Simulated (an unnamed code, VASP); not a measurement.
**One calculation of Os, two programs**

Contents of INCAR:

```
  PREC = Accurate
  ENCUT = 520
  EDIFF = 1E-7
  ISMEAR = 0
  SIGMA = 0.15
  LREAL = F
  LASPH = T
  NELM = 60
  ALGO = Fast
  ISIF = 2
  LWAVE = F
  LCHARG = F
  GGA = PS
  NBANDS = 15
```

File KPOINTS:

```
regular mesh
0
Gamma
  18 18 12
```

POSCAR

```
Os
1.0
    2.7340999755      0.0000000000      0.0000000000
   -1.3670499878      2.3678000353      0.0000000000
    0.0000000000      0.0000000000      4.3197000000
Os
2
Direct
    0.2601831187      0.6666666667      0.2500000000
    0.6666666667      0.3333333333      0.7500000000
```

Input for the unnamed code:

```yaml
crystal:
  lattice:
    - [2.7340999755, 0.0, 0.0]
    - [-1.3670499878, 2.3678000353, 0.0]
    - [0.0, 0.0, 4.3197]
  atoms:
    - { symbol: Os, position: [0.2601831187, 0.6666666667, 0.25] }
    - { symbol: Os, position: [0.6666666667, 0.3333333333, 0.75] }
basis:
  ecutwfc: 420
kpoints:
  mp_grid: { grid: [18, 18, 12] }
hamiltonian:
  xc: pbesol
scf:
  occupations: { method: gaussian, width: 0.15 }
output:
  forces: true
  stress: true
  eigenvalues: true
```

Alike in both runs: task single point; functional PBEsol; k mesh 18 × 18 × 12; occupations gaussian, width 0.15 eV; no spin polarisation.

|  | VASP | unnamed code |
| --- | --- | --- |
| version | VASP 6.6.1 | unnamed code |
| potentials or method | VASP PAW PBE potentials, release 64 (Os) | scalar-relativistic, plane waves, PAW |
| plane-wave cutoff (eV) | 520 | 420 |
| valence electrons in the cell | 16 | 32 |

The unnamed code gave:

- gap on the k mesh at the Fermi level (eV): none
- pressure (GPa): -0.2
- traceless stress, the component that is largest in VASP (GPa): 3.62
- rms of the force components (eV/Å): 1.097

Estimate VASP's values.

gap on the k mesh at the Fermi level (eV): none; pressure (GPa): 0.3; traceless stress, the component that is largest in VASP (GPa): 3.53; rms of the force components (eV/Å): 1.088.

VASP's potentials were made for PBE, not for PBEsol. Atom by atom the forces differ by 0.009 eV/Å (rms over components). A gap of «none» marks a metal or a gap that the smearing closes. VASP's potentials hold 16 valence electrons a cell and the unnamed code's 32, so a difference there can come from the potentials and not from the codes.

Spin-orbit coupling is off throughout.

Run times:

|  | unnamed code | VASP |
| --- | --- | --- |
| wall time | 27 s | not given |
| run on | 1 thread | 1 core |
| processor | Arm Neoverse V1 | virtual AMD Turin |
| launch command | `dft run input.yaml --threads 1 --pin off --max-ram 2560MiB --backend cpu --events-out ev --progress --plain --runs-dir out` | `mpirun -np 1 vasp_std > vasp.out` |

Each time is that of a single run on a host shared with other jobs, which can slow it. A time includes anything else that the run computed. The unnamed code was a development build. These times show the scale of the cost.
